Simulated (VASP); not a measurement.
# Ga2O3 (R-3c) in VASP: further runs

The runs below take Ga2O3 through single point, with r2SCAN.

Everything below comes from runs of VASP 6.6.1. Logs are shortened: lines on timing, memory, paths and dates and some standing lists are left out, and cuts for length are marked.

## (1) The cell of the first run

It takes space group R-3c (No. 167, trigonal). Conventional cell: a = 5.034 Å, b = 5.034 Å, c = 13.575 Å, α = 90.00°, β = 90.00°, γ = 120.00°. Within 2.6 Å of Ga (site symmetry 3) lie 6 O at 1.94 to 2.09 Å. Within 2.9 Å of O (site symmetry 2) lie 4 Ga at 1.94 to 2.09 Å and 8 O at 2.65 to 2.86 Å.

## (2) Single point, r2SCAN (9.93 Å³/atom)

POSCAR reads:

```
Ga2O3
1.0
    2.5169371890      1.4531543636      4.5250097141
   -2.5169371890      1.4531543636      4.5250097141
    0.0000000000     -2.9063087272      4.5250097141
Ga O
4 6
Direct
    0.8554260895      0.8554260895      0.8554260895
    0.3554260895      0.3554260895      0.3554260895
    0.1445739105      0.1445739105      0.1445739105
    0.6445739105      0.6445739105      0.6445739105
    0.4463666996      0.0536333004      0.7500000000
    0.0536333004      0.7500000000      0.4463666996
    0.5536333004      0.9463666996      0.2500000000
    0.2500000000      0.5536333004      0.9463666996
    0.9463666996      0.2500000000      0.5536333004
    0.7500000000      0.4463666996      0.0536333004
```

INCAR.step1 reads:

```
ALGO     = Normal         # electronic algorithm
EDIFF    = 1E-4           # SCF threshold, eV
ENCUT    = 520            # plane-wave cutoff, eV
GGA      = PE             # functional
ISMEAR   = 0              # smearing method
LASPH    = True           # aspherical terms in the spheres
LCHARG   = False          # write CHGCAR
LREAL    = False          # projectors in reciprocal space
LWAVE    = True           # write WAVECAR
NBANDS   = 55             # bands
NELM     = 60             # most SCF steps
PREC     = Accurate       # precision mode
SIGMA    = 0.01           # smearing width, eV
```

INCAR.step2 reads:

```
ALGO     = Normal         # electronic algorithm
EDIFF    = 1E-6           # SCF threshold, eV
ENCUT    = 520            # plane-wave cutoff, eV
ISIF     = 2              # what is computed and relaxed
ISMEAR   = 0              # smearing method
ISTART   = 1            
LASPH    = True           # aspherical terms in the spheres
LCHARG   = True           # write CHGCAR
LELF     = True           # ELF
LMIXTAU  = True         
LREAL    = False          # projectors in reciprocal space
LVHAR    = True         
LWAVE    = False          # write WAVECAR
METAGGA  = R2SCAN         # meta-GGA
NBANDS   = 55             # bands
NELM     = 60             # most SCF steps
PREC     = Accurate       # precision mode
SIGMA    = 0.01           # smearing width, eV
```

KPOINTS reads:

```
k-points
0
Gamma
  6 6 6
```

Potentials or basis: VASP PAW PBE potentials, release 64 (Ga_d, O).

The run is started by

```sh
$ cat potpaw_PBE.64/Ga_d/POTCAR potpaw_PBE.64/O/POTCAR > POTCAR
$ cp INCAR.step1 INCAR
$ mpirun -np 1 vasp_std > vasp.out
$ cp INCAR.step2 INCAR
$ mpirun -np 1 vasp_std > vasp.out
```

OUTCAR:

```text
EDIFF = 1E-6
   ENCUT = 520
   ISIF = 2
   ISMEAR = 0
   ISTART = 1
   LASPH = True
   LREAL = False
   METAGGA = R2SCAN
   NELM = 60
   PREC = Accurate

 ion  position               nearest neighbor table
   1  0.855  0.855  0.855-   9 1.94   7 1.94   8 1.94  10 2.09   6 2.09   5 2.09   4 2.86
   2  0.355  0.355  0.355-  10 1.94   5 1.94   6 1.94   9 2.09   8 2.09   7 2.09   3 2.86
   3  0.145  0.145  0.145-   6 1.94   5 1.94  10 1.94   8 2.09   9 2.09   7 2.09   2 2.86
   4  0.645  0.645  0.645-   8 1.94   7 1.94   9 1.94   6 2.09  10 2.09   5 2.09   1 2.86
   5  0.446  0.054  0.750-   2 1.94   3 1.94   1 2.09   4 2.09
   6  0.054  0.750  0.446-   3 1.94   2 1.94   4 2.09   1 2.09
   7  0.554  0.946  0.250-   1 1.94   4 1.94   3 2.09   2 2.09
   8  0.250  0.554  0.946-   4 1.94   1 1.94   3 2.09   2 2.09
   9  0.946  0.250  0.554-   1 1.94   4 1.94   2 2.09   3 2.09
  10  0.750  0.446  0.054-   2 1.94   3 1.94   1 2.09   4 2.09

  LATTYP: Found a trigonal (rhomboedric) cell.
 ALAT       =     5.3779497330
 COS(alpha) =     0.5619322583

  Lattice vectors:

 A1 = (   2.5169371890,   1.4531543636,   4.5250097141)
 A2 = (  -2.5169371890,   1.4531543636,   4.5250097141)
 A3 = (   0.0000000000,  -2.9063087272,   4.5250097141)

Analysis of symmetry for initial positions (statically):
=====================================================================
 Subroutine PRICEL returns:
 Original cell was already a primitive cell.

 Routine SETGRP: Setting up the symmetry group for a
 trigonal (rhombohedral) supercell.

 Subroutine GETGRP returns: Found 12 space group operations
 (whereof  6 operations were pure point group operations)
 out of a pool of 12 trial point group operations.

The static configuration has the point symmetry S_6 .
 The point group associated with its full space group is D_3d.

Analysis of symmetry for dynamics (positions and initial velocities):
=====================================================================
 Subroutine PRICEL returns:
 Original cell was already a primitive cell.

 Routine SETGRP: Setting up the symmetry group for a
 trigonal (rhombohedral) supercell.

 Subroutine GETGRP returns: Found 12 space group operations
 (whereof  6 operations were pure point group operations)
 out of a pool of 12 trial point group operations.

The dynamic configuration has the point symmetry S_6 .
 The point group associated with its full space group is D_3d.

[... 121 lines left out ...]
   ISYM   =      2    0-nonsym 1-usesym 2-fastsym
   POTIM  = 0.5000    time-step for ionic-motion
   TEBEG  =    0.0;   TEEND  =   0.0 temperature during run
   PSTRESS=    0.0 pullay stress
   NELECT =      88.0000    total number of electrons
   NUPDOWN=      -1.0000    fix difference up-down
   EMIN   =  10.00;   EMAX   =-10.00  energy-range for DOS
   EFERMI =   0.00;   METHOD = LEGACY
   ISMEAR =     0;   SIGMA  =   0.01  broadening in eV -4-tet -1-fermi 0-gaus
   EFERMI_NEDOS =   21; number of points for ismear=-14 and -15
   IALGO  =     38    algorithm
   IMIX   =      4    mixing-type and parameters
     AMIX     =   0.40;   BMIX     =  1.00
     AMIX_MAG =   1.60;   BMIX_MAG =  1.00
  volume/ion in A,a.u.               =       9.93        67.01
  Fermi-wavevector in a.u.,A,eV,Ry     =   1.572476  2.971549 33.642874  2.472682
  Thomas-Fermi vector in A             =   2.673905
   LORBIT       =      0    0 simple, 1 ext, 2 COOP (PROOUT), +10 PAW based schemes
   METAGGA = R2SCAN    functional components
   LHFCALC =     F    Hartree Fock is set to
   AEXX    =    0.0000 exact exchange contribution
   IVDW    =     0    specifies the selected vdW correction
   LEPSILON=     F    determine dielectric tensor
   LRPA    =     F    only Hartree local field effects (RPA)
 non-spin polarized calculation
 Gauss-broadening in eV      SIGMA  =   0.01
  energy-cutoff  :      520.00
  volume of cell :       99.30
 maximum number of plane-waves:      2698
   NGX = 19   NGY = 19   NGZ = 19

 number of electron      87.9999997 magnetization

 Free energy of the ion-electron system (eV)
  ---------------------------------------------------
  ext. energy  EPLUGINS =         0.00000000
  ---------------------------------------------------
  free energy    TOTEN  =      -102.30313276 eV

  energy without entropy =     -102.30313276  energy(sigma->0) =     -102.30313276

 E-fermi :   3.8622     XC(G=0): -12.9753

 val. band max:        3.8152866588   @ k =  -0.1667   0.1667   0.0000
 cond. band min:       7.0316595932   @ k =   0.0000   0.0000   0.0000
 fundamental gap:      3.2163729344
 Fermi energy:         3.8622080237

 k-point     1 :       0.0000    0.0000    0.0000
  band No.  band energies     occupation
      1     -15.8769      2.00000
      2     -14.0024      2.00000
      3     -13.9961      2.00000
      4     -13.9961      2.00000
      5     -13.9718      2.00000
      6     -13.9718      2.00000
[... 1381 lines left out ...]
     54      16.6064      0.00000
     55      16.9146      0.00000

 [... further k-points ...]

------------------------ aborting loop because EDIFF is reached ----------------------------------------

  FORCE on cell =-STRESS in cart. coord.  units (eV):
  Direction    XX          YY          ZZ          XY          YZ          ZX
  --------------------------------------------------------------------------------------
  -------------------------------------------------------------------------------------
  Total       -3.0565412     -3.0565412     -2.9424598     -0.0000000      0.0000000      0.0000000
  in kB      -49.3157838    -49.3157838    -47.4751376     -0.0000000      0.0000000      0.0000000
  external PRESSURE =     -48.7022351 kB  Pullay stress =       0.0000000 kB

 VOLUME and BASIS-vectors are now :
 -----------------------------------------------------------------------------
  energy-cutoff  :      520.00
  volume of cell :       99.30
      direct lattice vectors                 reciprocal lattice vectors
     2.516937189  1.453154364  4.525009714     0.198654143  0.114693023  0.073664667
    -2.516937189  1.453154364  4.525009714    -0.198654143  0.114693023  0.073664667
     0.000000000 -2.906308727  4.525009714     0.000000000 -0.229386046  0.073664667

 POSITION                                       TOTAL-FORCE (eV/Angst)
 -----------------------------------------------------------------------------------
      0.00000      0.00000     11.61243         0.000000      0.000000     -0.036642
      0.00000      0.00000      4.82492         0.000000      0.000000     -0.036642
      0.00000      0.00000      1.96260         0.000000      0.000000      0.036642
      0.00000      0.00000      8.75011         0.000000      0.000000      0.036642
      0.98849     -1.45315      5.65626         0.039429      0.000000      0.000000
     -1.75271     -0.12948      5.65626        -0.019715     -0.034147      0.000000
     -0.98849      1.45315      7.91877        -0.039429      0.000000      0.000000
     -0.76423     -1.58263      7.91877         0.019715     -0.034147      0.000000
      1.75271      0.12948      7.91877         0.019715      0.034147      0.000000
      0.76423      1.58263      5.65626        -0.019715      0.034147      0.000000
 -----------------------------------------------------------------------------------
    total drift:                               -0.000000     -0.000000      0.000000

  FREE ENERGIE OF THE ION-ELECTRON SYSTEM (eV)
  ---------------------------------------------------
  free  energy   TOTEN  =      -102.3031327596 eV

  energy  without entropy=     -102.3031327596  energy(sigma->0) =     -102.30313276
```

OSZICAR.step1:

```text
N       E                     dE             d eps       ncg     rms          rms(c)
DAV:   1     0.119967611787E+04    0.11997E+04   -0.39728E+04  4264   0.298E+03
DAV:   2     0.196562445766E+03   -0.10031E+04   -0.93860E+03  3584   0.822E+02
DAV:   3    -0.475032034761E+02   -0.24407E+03   -0.23712E+03  4038   0.262E+02
DAV:   4    -0.671957398452E+02   -0.19693E+02   -0.19476E+02  4364   0.800E+01
DAV:   5    -0.679106700433E+02   -0.71493E+00   -0.71332E+00  4593   0.156E+01    0.171E+01
DAV:   6    -0.592732207535E+02    0.86374E+01   -0.28550E+01  6339   0.586E+01    0.466E+00
DAV:   7    -0.594178373574E+02   -0.14462E+00   -0.28417E+00  3981   0.950E+00    0.325E+00
DAV:   8    -0.594035818766E+02    0.14255E-01   -0.47916E-01  5280   0.536E+00    0.131E+00
DAV:   9    -0.593708410679E+02    0.32741E-01   -0.17934E-01  5640   0.464E+00    0.201E-01
DAV:  10    -0.593718142041E+02   -0.97314E-03   -0.11937E-02  4968   0.102E+00    0.558E-02
DAV:  11    -0.593719592998E+02   -0.14510E-03   -0.14783E-03  4328   0.428E-01    0.244E-02
DAV:  12    -0.593719716858E+02   -0.12386E-04   -0.20002E-04  2762   0.136E-01
   1 F= -.59371972E+02 E0= -.59371972E+02  d E =-.110064E-84
```

Run time: 14 min. Hardware: 1 thread of Intel Xeon Platinum 8175M at 2.50GHz (Skylake/Cascade Lake), shared host; peak memory 0.32 GiB.

Results:

```yaml
Free_energy: -102.3031 eV
Pressure: -4.9 GPa
Largest_force: 0.039 eV/Å
Band_gap_on_the_k_mesh: 3.22 eV (least direct gap 3.46 eV)
```

Forces in eV/Å, atoms in the order of the input:
```
Ga   0.000  0.000 -0.037
Ga   0.000  0.000 -0.037
Ga   0.000  0.000  0.037
Ga   0.000  0.000  0.037
O    0.039  0.000  0.000
O   -0.020 -0.034  0.000
O   -0.039  0.000  0.000
O    0.020 -0.034  0.000
O    0.020  0.034  0.000
O   -0.020  0.034  0.000
```

Stress tensor (GPa, compression positive):
```
-4.93  0.00  0.00
 0.00 -4.93  0.00
 0.00  0.00 -4.75
```

Caveat: the cell stands under tension; the PAW data sets were made with another functional, which shifts forces and pressure a little. A k mesh can miss the band edges.

## (3) Single point, r2SCAN (10.22 Å³/atom)

This run uses another cell than the first one, of 10.22 Å³/atom.

POSCAR, as its differences from that of step 2:

```diff
@@ -2,5 +2,5 @@
 1.0
-    2.5169371890      1.4531543636      4.5250097141
-   -2.5169371890      1.4531543636      4.5250097141
-    0.0000000000     -2.9063087272      4.5250097141
+    2.5411399929      1.4671278590      4.5685220922
+   -2.5411399929      1.4671278590      4.5685220922
+    0.0000000000     -2.9342557179      4.5685220922
 Ga O
```

INCAR.step1 reads:

```
SYSTEM = Ga2O3
ALGO     = Normal         ! electronic algorithm
EDIFF    = 1E-4           ! SCF threshold, eV
ENCUT    = 520            ! plane-wave cutoff, eV
GGA      = PE             ! functional
ISMEAR   = 0              ! smearing method
LASPH    = .True.         ! aspherical terms in the spheres
LCHARG   = .False.        ! write CHGCAR
LREAL    = .False.        ! projectors in reciprocal space
LWAVE    = .True.         ! write WAVECAR
NBANDS   = 55             ! bands
NELM     = 80             ! most SCF steps
PREC     = Accurate       ! precision mode
SIGMA    = 0.01           ! smearing width, eV
```

INCAR.step2 reads:

```
SYSTEM = Ga2O3
ALGO     = Normal         ! electronic algorithm
EDIFF    = 1E-7           ! SCF threshold, eV
ENCUT    = 520            ! plane-wave cutoff, eV
ISIF     = 2              ! what is computed and relaxed
ISMEAR   = 0              ! smearing method
ISTART   = 1            
LASPH    = .True.         ! aspherical terms in the spheres
LCHARG   = .False.        ! write CHGCAR
LMIXTAU  = .True.       
LREAL    = .False.        ! projectors in reciprocal space
LWAVE    = .False.        ! write WAVECAR
METAGGA  = R2SCAN         ! meta-GGA
NBANDS   = 55             ! bands
NELM     = 80             ! most SCF steps
PREC     = Accurate       ! precision mode
SIGMA    = 0.01           ! smearing width, eV
```

KPOINTS reads:

```
k-points
0
Gamma
  6 6 6
  0 0 0
```

Potentials or basis: VASP PAW PBE potentials, release 64 (Ga_d, O).

The run is started by

```sh
$ cat potpaw_PBE.64/Ga_d/POTCAR potpaw_PBE.64/O/POTCAR > POTCAR
$ cp INCAR.step1 INCAR
$ mpirun -np 1 vasp_std > vasp.out
$ cp INCAR.step2 INCAR
$ mpirun -np 1 vasp_std > vasp.out
```

Wall time 13 min (1 thread of Intel Xeon Platinum 8175M at 2.50GHz (Skylake/Cascade Lake), shared host); peak memory 0.33 GiB.

The run converged. Its results:

| Property | Result |
| --- | --- |
| Free energy | -102.1640 eV |
| Pressure | -10.6 GPa |
| Largest force | 0.038 eV/Å |
| Band gap on the k mesh | 2.91 eV (least direct gap 3.14 eV) |

Forces on the atoms (eV/Å):
```
Ga   0.000  0.000 -0.032
Ga   0.000  0.000 -0.032
Ga   0.000  0.000  0.032
Ga   0.000  0.000  0.032
O    0.038  0.000  0.000
O   -0.019 -0.033  0.000
O   -0.038  0.000  0.000
O    0.019 -0.033  0.000
O    0.019  0.033  0.000
O   -0.019  0.033  0.000
```

Stress tensor (GPa, compression positive):
```
-10.97   0.00   0.00
  0.00 -10.97   0.00
  0.00   0.00 -10.00
```

Levels at points of the mesh, in eV from the valence-band top:
| k point | band 42 | band 43 | band 44 | band 45 | band 46 | band 47 |
| --- | --- | --- | --- | --- | --- | --- |
| (0.00, 0.00, 0.00) | -0.30 | -0.23 | -0.23 | 2.91 | 6.92 | 7.23 |
| (0.50, 0.00, 0.00) | -0.92 | -0.15 | -0.15 | 6.59 | 6.59 | 6.98 |
| (0.50, 0.50, 0.00) | -0.69 | -0.26 | -0.15 | 6.70 | 6.92 | 7.87 |
| (0.50, 0.50, 0.50) | -0.29 | -0.29 | -0.29 | 6.03 | 6.03 | 8.12 |

Caveat: the cell stands under tension; the PAW data sets were made with another functional, which shifts forces and pressure a little.
